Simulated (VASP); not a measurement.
Here is a VASP 6.6.1 calculation.

File INCAR:

```
SYSTEM = ZnPt
PREC = Accurate
ENCUT = 400
EDIFF = 1E-8
ISMEAR = -1
SIGMA = 0.05
LREAL = .False.
LASPH = .True.
NELM = 120
ALGO = Normal
ISIF = 2
LWAVE = .False.
LCHARG = .False.
GGA = PS
LEFG = .True.
NBANDS = 18
GGA_COMPAT = .False.
```

The input KPOINTS:

```
Automatic mesh
0
Gamma
  11 11 9
  0 0 0
```

File POSCAR:

```
ZnPt
1.0
    2.8926400000      0.0000000000      0.0000000000
    0.0000000000      2.8926400000      0.0000000000
    0.0000000000      0.0000000000      3.5100000000
Zn Pt
1 1
Direct
    0.5000000000      0.5000000000      0.5000000000
    0.0000000000      0.0000000000      0.0000000000
```

Potentials or basis: VASP PAW PBE potentials, release 64 (Zn, Pt).

Command:

```sh
$ cat potpaw_PBE.64/Zn/POTCAR potpaw_PBE.64/Pt/POTCAR > POTCAR
$ mpirun -np 1 vasp_std > vasp.out
```

Q: What does it give for the band gap on the k mesh?

A: Zero (bands 11 and 12 overlap by 4.10 eV).

Q: Estimate the pressure.

A: -9.1 GPa.

Electric field gradients, principal values (V/Å²):
```tsv
atom	least	middle	greatest (by size)
1 Zn	9.534	9.534	-19.067
2 Pt	-87.078	-87.078	174.156
```

Caveat: the cell differs from its parent crystal (equal xx and yy strain of +1 %); the cell stands under tension; without QUAD_EFG the Cq values of the log hold for a quadrupole moment of 1 mb, not for the nuclei; the PAW data sets were made with another functional, which shifts forces and pressure a little; spin-orbit coupling is left out, which moves the levels of the heavy elements.

Cost: the VASP run behind this (2 atoms in its input) took 64 s of wall time on one MPI rank of Intel Xeon (Emerald Rapids). The host was shared with other jobs, which can slow a run.
